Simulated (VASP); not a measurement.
# Ta4C3 (R3m) in VASP: a series of runs

Runs on Ta4C3. Level: PBEsol. Tasks: single point.

All numbers are computed with VASP 6.6.1; they aren't measurements. Logs are shortened: lines on timing, memory, paths and dates and some standing lists are left out, and cuts for length are marked.

### Step 1. The cell of the first run

Symmetry: R3m, No. 160, trigonal system. Conventional cell: a = 3.103 Å, b = 3.103 Å, c = 30.494 Å, α = 90.00°, β = 90.00°, γ = 120.00°. Within 3.4 Å of Ta (site symmetry 3m) lie 6 C at 2.24 to 2.25 Å and 12 Ta at 3.08 to 3.30 Å. Ta (site symmetry 3m) has 3 C at 2.14 Å within 2.8 Å. Within 3.2 Å of Ta (site symmetry 3m) lie 3 C at 2.17 Å and 12 Ta at 2.99 to 3.10 Å. Within 2.8 Å of Ta (site symmetry 3m) lie 6 C at 2.14 to 2.28 Å. C (site symmetry 3m) has 6 Ta at 2.14 to 2.17 Å within 2.8 Å. Within 2.8 Å of C (site symmetry 3m) lie 6 Ta at 2.14 to 2.24 Å and 1 C at 2.70 Å. C (site symmetry 3m) has 6 Ta at 2.25 to 2.28 Å and 10 C at 2.70 to 3.14 Å within 3.2 Å.

### Step 2. Single point, PBEsol (atom 4 (Ta) moved +0.100 Å along Cartesian [0 0 1])

Input file INCAR:

```
PREC = Accurate ; ENCUT = 520
EDIFF = 1E-7 ; ISMEAR = 0
SIGMA = 0.15 ; LREAL = F
LASPH = T ; NELM = 60
ALGO = Normal ; ISIF = 2
LWAVE = F ; LCHARG = F
GGA = PS ; NBANDS = 37
```

Input file KPOINTS:

```
Automatic mesh
0
Gamma
  12 12 12
```

Input file POSCAR:

```
Ta4C3
1.0
    1.5516367303      0.8958378839     10.1645109695
   -1.5516367303      0.8958378839     10.1645109695
    0.0000000000     -1.7916757678     10.1645109695
Ta C
4 3
Direct
    0.3733722057      0.3733722057      0.3733722057
    0.6244615989      0.6244615989      0.6244615989
    0.2096180968      0.2096180968      0.2096180968
    0.7976768224      0.7976768224      0.7976768224
    0.5025935066      0.5025935066      0.5025935066
    0.9960170748      0.9960170748      0.9960170748
    0.0845400886      0.0845400886      0.0845400886
```

Potentials or basis: VASP PAW PBE potentials, release 64 (Ta_pv, C).

Command:

```sh
$ cat potpaw_PBE.64/Ta_pv/POTCAR potpaw_PBE.64/C/POTCAR > POTCAR
$ mpirun -np 1 vasp_std > vasp.out
```

OUTCAR:

```text
PREC = Accurate
   ENCUT = 520
   EDIFF = 1E-7
   ISMEAR = 0
   LREAL = F
   LASPH = T
   NELM = 60
   ISIF = 2
   GGA = PS

 ion  position               nearest neighbor table
   1  0.373  0.373  0.373-   6 2.24   6 2.24   6 2.24   7 2.25   7 2.25   7 2.25   2 3.08   2 3.08
                             2 3.08   4 3.30   4 3.30   4 3.30
   2  0.624  0.624  0.624-   6 2.14   6 2.14   6 2.14   3 3.06   3 3.06   3 3.06   1 3.08   1 3.08
                             1 3.08
   3  0.210  0.210  0.210-   5 2.17   5 2.17   5 2.17   4 2.99   4 2.99   4 2.99   2 3.06   2 3.06
                             2 3.06
   4  0.798  0.798  0.798-   5 2.14   5 2.14   5 2.14   7 2.28   7 2.28   7 2.28   3 2.99   3 2.99
                             3 2.99   1 3.30   1 3.30   1 3.30
   5  0.503  0.503  0.503-   4 2.14   4 2.14   4 2.14   3 2.17   3 2.17   3 2.17
   6  0.996  0.996  0.996-   2 2.14   2 2.14   2 2.14   1 2.24   1 2.24   1 2.24
   7  0.085  0.085  0.085-   1 2.25   1 2.25   1 2.25   4 2.28   4 2.28   4 2.28

  LATTYP: Found a trigonal (rhomboedric) cell.
 ALAT       =    10.3212104574
 COS(alpha) =     0.9547989179

  Lattice vectors:

 A1 = (   1.5516367303,   0.8958378839,  10.1645109695)
 A2 = (  -1.5516367303,   0.8958378839,  10.1645109695)
 A3 = (   0.0000000000,  -1.7916757678,  10.1645109695)

Analysis of symmetry for initial positions (statically):
=====================================================================
 Subroutine PRICEL returns:
 Original cell was already a primitive cell.

 Routine SETGRP: Setting up the symmetry group for a
 trigonal (rhombohedral) supercell.

 Subroutine GETGRP returns: Found  6 space group operations
 (whereof  6 operations were pure point group operations)
 out of a pool of 12 trial point group operations.

The static configuration has the point symmetry C_3v.

Analysis of symmetry for dynamics (positions and initial velocities):
=====================================================================
 Subroutine PRICEL returns:
 Original cell was already a primitive cell.

 Routine SETGRP: Setting up the symmetry group for a
 trigonal (rhombohedral) supercell.

 Subroutine GETGRP returns: Found  6 space group operations
 (whereof  6 operations were pure point group operations)
 out of a pool of 12 trial point group operations.

The dynamic configuration has the point symmetry C_3v.

 Subroutine INISYM returns: Found  6 space group operations
 (whereof  6 operations are pure point group operations),
 and found     1 'primitive' translations

----------------------------------------------------------------------------------------

                                     Primitive cell

  volume of cell :      84.7729

  direct lattice vectors                    reciprocal lattice vectors
     1.551636730  0.895837884 10.164510970     0.322240374  0.186045567  0.032793839
    -1.551636730  0.895837884 10.164510970    -0.322240374  0.186045567  0.032793839
     0.000000000 -1.791675768 10.164510970     0.000000000 -0.372091133  0.032793839

  length of vectors
    10.321210457 10.321210457 10.321210457     0.373533462  0.373533462  0.373533462

  position of ions in fractional coordinates (direct lattice)
     0.373372206  0.373372206  0.373372206
     0.624461599  0.624461599  0.624461599
     0.209618097  0.209618097  0.209618097
     0.797676822  0.797676822  0.797676822
     0.502593507  0.502593507  0.502593507
     0.996017075  0.996017075  0.996017075
     0.084540089  0.084540089  0.084540089

  ion indices of the primitive-cell ions
   primitive index   ion index
                 1           1
                 2           2
                 3           3
                 4           4
                 5           5
                 6           6
                 7           7

----------------------------------------------------------------------------------------

 KPOINTS: Automatic mesh

Automatic generation of k-mesh.
 Grid dimensions read from file:
 generate k-points for:   12   12   12

 Generating k-lattice:

  Cartesian coordinates                     Fractional coordinates (reciprocal lattice)
     0.026853364  0.015503797  0.002732820     0.083333333  0.000000000  0.000000000
    -0.026853364  0.015503797  0.002732820     0.000000000  0.083333333  0.000000000
     0.000000000 -0.031007594  0.002732820     0.000000000  0.000000000  0.083333333

  Length of vectors
     0.031127788  0.031127788  0.031127788

  Shift w.r.t. Gamma in fractional coordinates (k-lattice)
     0.000000000  0.000000000  0.000000000

 Subroutine IBZKPT returns following result:
 ===========================================

 Found    189 irreducible k-points:

 Following reciprocal coordinates:
            Coordinates               Weight
  0.000000  0.000000  0.000000      1.000000
  0.083333 -0.000000  0.000000      6.000000
  0.166667  0.000000  0.000000      6.000000
  0.250000 -0.000000  0.000000      6.000000
  0.333333 -0.000000  0.000000      6.000000
  0.416667 -0.000000  0.000000      6.000000
[... 16 lines left out ...]
  0.500000  0.166667  0.000000     12.000000
 -0.416667  0.166667 -0.000000     12.000000
 [... further k-points ...]
   k-points           NKPTS =    189   k-points in BZ     NKDIM =    189   number of bands    NBANDS=     37
   number of dos      NEDOS =    301   number of ions     NIONS =      7
   total plane-waves  NPLWV = 512000
   dimension x,y,z NGX =    80 NGY =   80 NGZ =   80
   dimension x,y,z NGXF=   160 NGYF=  160 NGZF=  160
   ions per type =               4   3
   NGX,Y,Z   is equivalent  to a cutoff of  12.89, 12.89, 12.89 a.u.
   NGXF,Y,Z  is equivalent  to a cutoff of  25.77, 25.77, 25.77 a.u.
 SYSTEM =  unknown system
   PREC   = accura    normal or accurate (medium, high low for compatibility)
   ISTART =      0    job   : 0-new  1-cont  2-samecut
   ICHARG =      2    charge: 1-file 2-atom 10-const
   ISPIN  =      1    spin polarized calculation?
   LNONCOLLINEAR =      F non collinear calculations
   LSORBIT =      F    spin-orbit coupling
   LASPH  =      T    aspherical Exc in radial PAW
   ENCUT  =  520.0 eV  38.22 Ry    6.18 a.u.  19.19 19.19 19.19*2*pi/ulx,y,z
   NELM   =     60;   NELMIN=  2; NELMDL= -5     # of ELM steps
   EDIFF  = 0.1E-06   stopping-criterion for ELM
   LREAL  =      F    real-space projection
   EDIFFG = 0.1E-05   stopping-criterion for IOM
   NSW    =      0    number of steps for IOM
   IBRION =     -1    ionic relax: 0-MD 1-quasi-New 2-CG
   NFREE  =      0    steps in history (QN), initial steepest desc. (CG)
   ISIF   =      2    stress and relaxation
   ISYM   =      2    0-nonsym 1-usesym 2-fastsym
   POTIM  = 0.5000    time-step for ionic-motion
   TEBEG  =    0.0;   TEEND  =   0.0 temperature during run
   PSTRESS=    0.0 pullay stress
   NELECT =      56.0000    total number of electrons
   NUPDOWN=      -1.0000    fix difference up-down
   EMIN   =  10.00;   EMAX   =-10.00  energy-range for DOS
   EFERMI =   0.00;   METHOD = LEGACY
   ISMEAR =     0;   SIGMA  =   0.15  broadening in eV -4-tet -1-fermi 0-gaus
   EFERMI_NEDOS =   21; number of points for ismear=-14 and -15
   IALGO  =     38    algorithm
   IMIX   =      4    mixing-type and parameters
     AMIX     =   0.40;   BMIX     =  1.00
     AMIX_MAG =   1.60;   BMIX_MAG =  1.00
  volume/ion in A,a.u.               =      12.11        81.73
  Fermi-wavevector in a.u.,A,eV,Ry     =   1.425778  2.694329 27.658489  2.032842
  Thomas-Fermi vector in A             =   2.546125
   LORBIT       =      0    0 simple, 1 ext, 2 COOP (PROOUT), +10 PAW based schemes
   GGA     = PS    functional components
   LHFCALC =     F    Hartree Fock is set to
   AEXX    =    0.0000 exact exchange contribution
   IVDW    =     0    specifies the selected vdW correction
   LEPSILON=     F    determine dielectric tensor
   LRPA    =     F    only Hartree local field effects (RPA)
 non-spin polarized calculation
 Gauss-broadening in eV      SIGMA  =   0.15
  energy-cutoff  :      520.00
  volume of cell :       84.77
 maximum number of plane-waves:      2300
 NGX is ok and might be reduce to    80

 number of electron      56.0000001 magnetization

 Free energy of the ion-electron system (eV)
  ---------------------------------------------------
  ext. energy  EPLUGINS =         0.00000000
  ---------------------------------------------------
  free energy    TOTEN  =       -83.41684171 eV

  energy without entropy =      -83.39697769  energy(sigma->0) =      -83.40690970

 E-fermi :   7.2982     XC(G=0): -13.1450

 val. band max:        7.2906152825   @ k =   0.5000   0.4167   0.3333
 cond. band min:       7.3061281181   @ k =  -0.3333   0.3333   0.0833
 fundamental gap:      0.0155128356
 Fermi energy:         7.2981751581

 k-point     1 :       0.0000    0.0000    0.0000
  band No.  band energies     occupation
      1     -27.9344      2.00000
      2     -27.6519      2.00000
      3     -27.4110      2.00000
      4     -27.4110      2.00000
      5     -27.2645      2.00000
      6     -27.2321      2.00000
[... 29 lines left out ...]
     36      10.0400      0.00000
     37      10.0402      0.00000

 k-point     2 :       0.0833   -0.0000    0.0000
  band No.  band energies     occupation
      1     -27.9194      2.00000
      2     -27.6491      2.00000
      3     -27.4594      2.00000
      4     -27.4217      2.00000
      5     -27.2978      2.00000
      6     -27.2426      2.00000
[... 29 lines left out ...]
     36      10.3718      0.00000
     37      10.3852      0.00000

 k-point     3 :       0.1667    0.0000    0.0000
  band No.  band energies     occupation
      1     -27.8789      2.00000
      2     -27.6540      2.00000
      3     -27.5745      2.00000
      4     -27.4507      2.00000
      5     -27.4063      2.00000
      6     -27.2709      2.00000
[... 29 lines left out ...]
     36      10.5238      0.00000
     37      10.8068      0.00000
[... 761 lines left out ...]
 k-point    23 :       0.5000    0.1667    0.0000
  band No.  band energies     occupation
      1     -27.9997      2.00000
      2     -27.8254      2.00000
      3     -27.7044      2.00000
      4     -27.6621      2.00000
      5     -27.6327      2.00000
      6     -27.4795      2.00000
[... 29 lines left out ...]
     36      11.8417      0.00000
     37      12.2174      0.00000

 k-point    24 :      -0.4167    0.1667   -0.0000
  band No.  band energies     occupation
      1     -28.0270      2.00000
      2     -27.8466      2.00000
      3     -27.7033      2.00000
      4     -27.6733      2.00000
      5     -27.6520      2.00000
      6     -27.4875      2.00000
[... 29 lines left out ...]
     36      11.8631      0.00000
     37      12.2046      0.00000

 [... further k-points ...]
[... 5 lines left out ...]
  --------------------------------------------------------------------------------------
  -------------------------------------------------------------------------------------
  Total        0.9635525      0.9635525      0.7515362     -0.0000000      0.0000000      0.0000000
  in kB       18.2107880     18.2107880     14.2037576     -0.0000000      0.0000000      0.0000000
  external PRESSURE =      16.8751112 kB  Pullay stress =       0.0000000 kB

 VOLUME and BASIS-vectors are now :
 -----------------------------------------------------------------------------
  energy-cutoff  :      520.00
  volume of cell :       84.77
      direct lattice vectors                 reciprocal lattice vectors
     1.551636730  0.895837884 10.164510970     0.322240374  0.186045567  0.032793839
    -1.551636730  0.895837884 10.164510970    -0.322240374  0.186045567  0.032793839
     0.000000000 -1.791675768 10.164510970     0.000000000 -0.372091133  0.032793839

 POSITION                                       TOTAL-FORCE (eV/Angst)
 -----------------------------------------------------------------------------------
      0.00000      0.00000     11.38544         0.000000     -0.000000      0.348814
      0.00000      0.00000     19.04204         0.000000     -0.000000      0.002209
      0.00000      0.00000      6.39200         0.000000     -0.000000      0.605608
      0.00000      0.00000     24.32398         0.000000      0.000000     -2.395111
      0.00000      0.00000     15.32585         0.000000      0.000000      0.838565
      0.00000      0.00000     30.37208         0.000000     -0.000000     -0.009659
      0.00000      0.00000      2.57793         0.000000     -0.000000      0.609574
 -----------------------------------------------------------------------------------
    total drift:                               -0.000000     -0.000000      0.000075

  FREE ENERGIE OF THE ION-ELECTRON SYSTEM (eV)
  ---------------------------------------------------
  free  energy   TOTEN  =       -83.4168417087 eV

  energy  without entropy=      -83.3969776942  energy(sigma->0) =      -83.40690970
```

Wall time 55 min (1 thread of Intel Xeon 6975P-C (Granite Rapids), shared host); peak memory 1.2 GiB.

What came out:

- Free energy: -83.4168 eV
- Pressure: 1.7 GPa
- Largest force: 2.395 eV/Å
- Band gap on the k mesh: zero (bands 28 and 29 overlap by 0.37 eV)

Forces on the atoms (eV/Å):
```
Ta   0.000  0.000  0.349
Ta   0.000  0.000  0.002
Ta   0.000  0.000  0.606
Ta   0.000  0.000 -2.395
C    0.000  0.000  0.839
C    0.000  0.000 -0.010
C    0.000  0.000  0.610
```

Caveat: the cell differs from its parent crystal (atom 4 (Ta) moved +0.100 Å along Cartesian [0 0 1]); the PAW data sets were made with another functional, which shifts forces and pressure a little; spin-orbit coupling is left out, which moves the levels of the heavy elements.

### Step 3. Single point, PBEsol (atom 4 (Ta) moved -0.050 Å along Cartesian [0 0 1])

Input file INCAR:

```
ALGO = Normal ; EDIFF = 1E-7
ENCUT = 520 ; GGA = PS
ISIF = 2 ; ISMEAR = 0
LASPH = T ; LCHARG = F
LREAL = F ; LWAVE = F
NBANDS = 37 ; NELM = 80
PREC = Accurate ; SIGMA = 0.15
```

Input file KPOINTS:

```
k-points
0
Gamma
  12 12 12
```

POSCAR, as its differences from that of step 2:

```diff
@@ -11,3 +11,3 @@
     0.2096180968      0.2096180968      0.2096180968
-    0.7976768224      0.7976768224      0.7976768224
+    0.7927577466      0.7927577466      0.7927577466
     0.5025935066      0.5025935066      0.5025935066
```

Potentials or basis: VASP PAW PBE potentials, release 64 (Ta_pv, C).

Command:

```sh
$ cat potpaw_PBE.64/Ta_pv/POTCAR potpaw_PBE.64/C/POTCAR > POTCAR
$ mpirun -np 1 vasp_std > vasp.out
```

Run time: 57 min. Hardware: 1 thread of Intel Xeon 6975P-C (Granite Rapids), shared host; peak memory 1.2 GiB.

Results (log left out):

| Quantity | Value |
| --- | --- |
| Free energy | -83.5064 eV |
| Pressure | 0.6 GPa |
| Largest force | 1.102 eV/Å |
| Band gap on the k mesh | zero (bands 28 and 29 overlap by 0.21 eV) |

Forces on the atoms (eV/Å):
```
Ta   0.000  0.000 -0.126
Ta   0.000  0.000 -0.115
Ta   0.000  0.000 -0.154
Ta   0.000  0.000  1.102
C    0.000  0.000 -0.347
C    0.000  0.000  0.000
C    0.000  0.000 -0.360
```

Stress tensor (GPa, compression positive):
```
0.72 0.00 0.00
0.00 0.72 0.00
0.00 0.00 0.48
```

Levels at points of the mesh, in eV from the Fermi level:
```
           k point  band 24  band 25  band 26  band 27  band 28  band 29  band 30  band 31  band 32  band 33
(0.00, 0.00, 0.00)    -2.55    -2.39    -0.79    -0.47    -0.47     0.69     0.69     1.30     1.30     1.40
(0.50, 0.00, 0.00)    -3.51    -2.32    -1.81    -0.62    -0.28     1.52     2.14     2.18     3.53     3.76
(0.50, 0.50, 0.00)    -3.73    -2.51    -1.76    -0.63    -0.06     0.88     2.60     2.83     3.41     3.59
(0.50, 0.50, 0.50)    -2.45    -1.54    -1.49    -0.49    -0.49     0.61     0.61     0.90     0.90     1.51
```

Caveat: the cell differs from its parent crystal (atom 4 (Ta) moved -0.050 Å along Cartesian [0 0 1]); the PAW data sets were made with another functional, which shifts forces and pressure a little; spin-orbit coupling is left out, which moves the levels of the heavy elements.
